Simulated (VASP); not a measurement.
A run of VASP 6.6.1 is set up as follows.

Contents of INCAR:

```
SYSTEM = Sb
  PREC = Accurate
  ENCUT = 500
  EDIFF = 1E-7
  ISMEAR = -1
  SIGMA = 0.15
  LREAL = .FALSE.
  LASPH = .TRUE.
  NELM = 120
  ALGO = Normal
  ISIF = 3
  LWAVE = .FALSE.
  LCHARG = .FALSE.
  GGA = CA
  IBRION = 2
  NSW = 80
  EDIFFG = -0.001
  GGA_COMPAT = .FALSE.
  NELMIN = 4
```

KPOINTS

```
regular mesh
0
G
  10 10 10
  0 0 0
```

Contents of POSCAR:

```
Sb
1.0
    3.0384785708      0.0000000000      0.0000000000
    0.0000000000      3.0384785708      0.0000000000
    0.0000000000      0.0000000000      3.0384785708
Sb
1
Direct
    0.0000000000      0.0000000000      0.0000000000
```

Potentials or basis: VASP PAW LDA potentials, release 64 (Sb).

Run with:

```bash
$ cat potpaw_LDA.64/Sb/POTCAR > POTCAR
$ mpirun -np 1 vasp_std > vasp.out
```

Q: Predict the space group after relaxing (to 0.1 Å).

A: Pm-3m (No. 221).

Q: What does it give for the band gap on the k mesh?

A: Zero (an odd number of electrons rules out a gap without spin polarisation).

Q: What does it give for the relaxed cell?

A: a = 3.043 Å, b = 3.043 Å, c = 3.043 Å, α = 90.00°, β = 90.00°, γ = 90.00°.

Q: What does it give for the relaxed volume?

A: 28.19 Å³/atom.

Final structure:
```cif
data_structure
_symmetry_space_group_name_H-M 'P 1'
_symmetry_Int_Tables_number 1
_cell_length_a 3.0434
_cell_length_b 3.0434
_cell_length_c 3.0434
_cell_angle_alpha 90.000
_cell_angle_beta 90.000
_cell_angle_gamma 90.000
_cell_volume 28.19
loop_
_atom_site_label
_atom_site_type_symbol
_atom_site_fract_x
_atom_site_fract_y
_atom_site_fract_z
_atom_site_occupancy
Sb1 Sb 0.00000 0.00000 0.00000 1
```

Caveat: spin-orbit coupling is left out, which moves the levels of the heavy elements; an odd number of electrons without spin polarisation forces a metal; a magnetic or distorted state may lie lower.

Timing: the LDA cell relaxation behind this took 8.7 s (wall time) on one MPI rank of Intel Xeon 8481C. The host was shared with other jobs, which can slow a run.
